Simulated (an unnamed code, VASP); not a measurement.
## Bi2S in VASP and in the unnamed code

INCAR

```
ALGO = Normal ; EDIFF = 1E-7
EDIFFG = -0.01 ; ENCUT = 600
GGA = PE ; IBRION = 2
ISIF = 3 ; ISMEAR = 0
LASPH = T ; LCHARG = F
LREAL = F ; LWAVE = F
NELM = 80 ; NSW = 100
PREC = Accurate ; SIGMA = 0.1
```

Contents of KPOINTS:

```
k-points
0
Gamma
  6 6 8
```

Contents of POSCAR:

```
Bi2S
1.0
    6.9244187543      0.0000000000      0.0000000000
   -3.4622093772      5.9967225477      0.0000000000
    0.0000000000      0.0000000000      4.4127029212
Bi S
4 2
Direct
    0.5000000000      0.0000000000      0.0000000000
    0.0000000000      0.5000000000      0.0000000000
    0.5000000000      0.5000000000      0.0000000000
    0.0000000000      0.0000000000      0.0000000000
    0.3333333333      0.6666666667      0.5000000000
    0.6666666667      0.3333333333      0.5000000000
```

Input for the unnamed code:

```yaml
crystal:
  lattice:
    - [6.9244187543, 0.0, 0.0]
    - [-3.4622093772, 5.9967225477, 0.0]
    - [0.0, 0.0, 4.4127029212]
  atoms:
    - { symbol: Bi, position: [0.5, 0.0, 0.0] }
    - { symbol: Bi, position: [0.0, 0.5, 0.0] }
    - { symbol: Bi, position: [0.5, 0.5, 0.0] }
    - { symbol: Bi, position: [0.0, 0.0, 0.0] }
    - { symbol: S, position: [0.3333333333, 0.6666666667, 0.5] }
    - { symbol: S, position: [0.6666666667, 0.3333333333, 0.5] }
basis:
  ecutwfc: 420
kpoints:
  mp_grid: { grid: [6, 6, 8] }
hamiltonian:
  xc: pbe
scf:
  occupations: { method: gaussian, width: 0.1 }
output:
  forces: true
  stress: true
  eigenvalues: true
relax:
  adjacent_minimum: "off"
  f_tol: 0.01
  max_steps: 80
  cell: { stress_tol: 0.05 }
```

Alike in both runs: task relaxation of cell and atoms; functional PBE; k mesh 6 × 6 × 8; occupations gaussian, width 0.1 eV; no spin polarisation.

|  | VASP | unnamed code |
| --- | --- | --- |
| version | VASP 6.6.1 | unnamed code |
| potentials or method | VASP PAW PBE potentials, release 64 (Bi_d, S) | scalar-relativistic, plane waves, PAW |
| plane-wave cutoff (eV) | 600 | 420 |
| valence electrons in the cell | 72 | 72 |

```tsv
	VASP	unnamed code	unnamed code less VASP
gap on the k mesh at the Fermi level, each at its own relaxed structure (eV)	none	none	-
relaxed volume (Å³/atom)	30.49	30.49	-0.001
relaxed length of the cell vector where the two differ most in proportion (Å)	4.363	4.360	-0.0031
```

A gap of «none» marks a metal or a gap that the smearing closes.

Neither program's run includes spin-orbit coupling.

Cost of the runs:

|  | VASP | unnamed code |
| --- | --- | --- |
| wall time | not given | 104 s |
| run on | 1 core | 1 thread |
| processor | Intel Xeon Platinum 8259CL (Skylake/Cascade Lake) | Arm Neoverse V1 |
| launch command | `mpirun -np 1 vasp_std > vasp.out` | `dft run input.yaml --threads 1 --pin off --max-ram 2560MiB --backend cpu --events-out ev --progress --plain --runs-dir out` |

Each time is that of a single run on a shared host, so it is rough. The unnamed code's time covers its whole relaxation, of 5 steps. The unnamed code was a development build. These times show the scale of the cost.
